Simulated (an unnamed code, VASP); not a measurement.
# Li in VASP and in the unnamed code

```
Li
1.0
     3.40073    0.00000    0.00000
    -1.70037    2.94512    0.00000
     0.00000    0.00000   11.08860
Li
4
Direct
  0.00000 0.00000 0.00000
  0.33333 0.66667 0.75000
  0.00000 0.00000 0.50000
  0.66667 0.33333 0.25000
```

Alike in both runs: task relaxation of cell and atoms; functional PBE; dispersion D3(BJ); k mesh 12 × 12 × 4; occupations gaussian, width 0.1 eV; no spin polarisation.

|  | VASP | unnamed code |
| --- | --- | --- |
| version | VASP 6.6.1 | unnamed code |
| potentials or method | VASP PAW PBE potentials, release 64 (Li_sv), cutoff 600 eV | scalar-relativistic, plane waves, PAW |
| valence electrons in the cell | 12 | 12 |

```tsv
	VASP	unnamed code	unnamed code less VASP
gap on the k mesh at the Fermi level, each at its own relaxed structure (eV)	none	none	-
relaxed volume (Å³/atom)	18.14	18.35	+0.212
relaxed cell length with the largest relative difference (Å)	2.958	2.971	+0.0135
```

A gap of «none» marks a metal or a gap that the smearing closes.

Noted on VASP's run: the cutoff is short for stress, so the pressure is rough; the volume moved by over 15 %.

Run times:

- unnamed code: 15 s of wall time on 1 thread of an Arm Neoverse V2, started by `dft run input.yaml --threads 1 --pin off --max-ram 2560MiB --backend cpu --events-out ev --progress --plain --runs-dir out`.

Each time is that of a single run on a shared host, so it is rough. The unnamed code's time covers its whole relaxation, of 6 steps. The unnamed code was a development build. These times show the scale of the cost.
